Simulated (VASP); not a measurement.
## Ga2Sb2CO: single point with PBE+D3(BJ)

System: Ga2Sb2CO, a slab with vacuum.

```
Sb Ga O C
1.0
     4.33438    0.00000    0.00000
    -2.16719    3.75368    0.00000
     0.00000    0.00000   23.61974
Sb Ga O C
2 2 1 1
Direct
  0.00000 0.00000 0.16935
  0.33333 0.66667 0.32597
  0.33333 0.66667 0.20681
  0.66667 0.33333 0.35859
  0.66667 0.55556 0.48983
  0.66667 0.55556 0.53852
```

```
Program                : VASP 6.6.1
Task                   : single point
Functional             : PBE
Dispersion             : D3(BJ)
Potentials or basis    : VASP PAW PBE potentials, release 64 (Sb_d_GW, Ga_d, O, C)
Cutoff                 : 520 eV
k mesh                 : 6 × 6 × 1
Occupations            : gaussian, width 0.1 eV
Spin                   : no spin polarisation
Dipole correction      : yes
Further INCAR settings : ALGO = Normal; EDIFF = 1e-06; NBANDS = 42; NELMDL = -8
```

The largest force is 0.701 eV/Å and the band gap on the k mesh is 0.04 eV (least direct gap 0.11 eV). The dispersion energy per atom is -0.167 eV.

Forces on the atoms (eV/Å):
```
Sb  -0.005  0.003  0.170
Sb   0.001 -0.008 -0.004
Ga   0.000  0.000 -0.153
Ga   0.006 -0.018 -0.073
O   -0.004  0.033  0.700
C    0.002 -0.010 -0.640
```

Levels at points of the mesh, in eV from the valence-band top:
| k point | band 31 | band 32 | band 33 | band 34 | band 35 | band 36 |
| --- | --- | --- | --- | --- | --- | --- |
| (0.00, 0.00, 0.00) | -1.16 | 0.00 | 0.00 | 0.11 | 0.90 | 1.22 |
| (0.50, 0.00, 0.00) | -2.50 | -1.30 | -1.20 | 0.39 | 0.45 | 1.10 |
| (0.00, 0.50, 0.00) | -2.50 | -1.30 | -1.20 | 0.29 | 0.54 | 1.09 |
| (0.50, 0.50, 0.00) | -2.50 | -1.30 | -1.21 | 0.35 | 0.52 | 1.09 |

Wall time 14 min on 1 thread of Intel(R) Xeon(R) Platinum 8375C CPU @ 2.90GHz (Ice Lake), on a shared host, peak memory 0.69 GiB.

Caveat: spin-orbit coupling is left out, which moves the levels of the heavy elements.
